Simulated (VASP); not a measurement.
Write the native input for VASP 6.6.1 that does the following.

* Task: relaxation of cell and atoms
* Functional: PBE
* Potentials or basis: VASP PAW PBE potentials, release 64 (C)
* Cutoff: 600 eV
* k mesh: 18 × 18 × 18
* Occupations: gaussian, width 0.01 eV
* Spin: no spin polarisation
* Dipole correction: no
* Further INCAR settings: ALGO = Normal; EDIFF = 1e-06; IBRION = 2; EDIFFG = -0.005; NSW = 100; ISIF = 3

The structure of C lies in POSCAR:

```
C
1.0
    1.2334206865      0.7121157654      3.8619257882
   -1.2334206865      0.7121157654      3.8619257882
    0.0000000000     -1.4242315308      3.8619257882
C
2
Direct
    0.1666296285      0.1666296285      0.1666296285
    0.8333703715      0.8333703715      0.8333703715
```

One way to write it, as run:

INCAR

```
SYSTEM = C
  PREC = Accurate
  ENCUT = 600
  EDIFF = 1E-6
  ISMEAR = 0
  SIGMA = 0.01
  LREAL = .FALSE.
  LASPH = .TRUE.
  NELM = 100
  ALGO = Normal
  ISIF = 3
  LWAVE = .FALSE.
  LCHARG = .FALSE.
  GGA = PE
  IBRION = 2
  NSW = 100
  EDIFFG = -0.005
```

KPOINTS

```
regular mesh
0
G
  18 18 18
  0 0 0
```

Potentials or basis: VASP PAW PBE potentials, release 64 (C).

The run is started by

```sh
$ cat potpaw_PBE.64/C/POTCAR > POTCAR
$ mpirun -np 1 vasp_std > vasp.out
```

It gave:

```json
{
  "Relaxed volume": "10.40 Å³/atom",
  "Relaxed cell": "a = 4.197 Å, b = 4.197 Å, c = 4.197 Å, α = 34.18°, β = 34.18°, γ = 34.18°",
  "Space group after relaxing (to 0.1 Å)": "R-3m (No. 166)",
  "Energy gained by relaxing": "0.2 meV/atom",
  "Ionic steps": "45",
  "Pressure after relaxing": "0.0 GPa"
}
```

Caveat: this functional lacks dispersion, which binds layers or chains, so the pressure and a relaxed spacing across them are unreliable.

Wall time 46 min on 1 thread of Intel(R) Xeon(R) 6975P-C (Granite Rapids), with other jobs on the host, peak memory 0.26 GiB.
